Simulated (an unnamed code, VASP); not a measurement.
**InBS2 in VASP and in the unnamed code**

```
CELL_PARAMETERS angstrom
3.36658 0.00000 0.00000
-1.68329 2.91554 0.00000
0.00000 0.00000 13.26921
ATOMIC_POSITIONS crystal
In 0.66667 0.33333 0.25000
In 0.33333 0.66667 0.75000
B 0.00000 0.00000 0.00000
B 0.00000 0.00000 0.50000
S 0.33333 0.66667 0.14180
S 0.66667 0.33333 0.64180
S 0.33333 0.66667 0.35820
S 0.66667 0.33333 0.85820
```

Change from the starting cell: species swapped into the NaNbO2 type (P6_3/mmc, No. 194).

Alike in both runs: task single point; functional PBE; k mesh 6 × 6 × 2; occupations gaussian, width 0.1 eV; no spin polarisation.

|  | VASP | unnamed code |
| --- | --- | --- |
| version | VASP 6.6.1 | unnamed code |
| potentials or method | VASP PAW PBE potentials, release 64 (In_d, B, S) | scalar-relativistic, plane waves, PAW |
| plane-wave cutoff (eV) | 500 | 420 |
| valence electrons in the cell | 56 | 56 |

|  | VASP | unnamed code | unnamed code less VASP |
| --- | --- | --- | --- |
| gap on the k mesh at the Fermi level (eV) | none | none | - |
| pressure (GPa) | 25.1 | 25.3 | +0.11 |
| traceless stress, the component that is largest in VASP (GPa) | -5.24 | -5.27 | -0.032 |
| rms of the force components (eV/Å) | 1.904 | 1.909 | +0.0052 |

Atom by atom the forces differ by 0.005 eV/Å (rms over components). A gap of «none» marks a metal or a gap that the smearing closes. The functional is the same, so the differences come from potentials, cutoffs and numerics.

Run times:

- unnamed code: 7.5 s of wall time on 1 thread of an Arm Neoverse N1, started by `dft run input.yaml --threads 1 --pin off --max-ram 2048MiB --backend cpu --events-out ev --progress --plain --runs-dir out`.

Each run was timed once on a host shared with other jobs, which can slow it. A time includes anything else that the run computed. The unnamed code was a development build. These times show the scale of the cost.
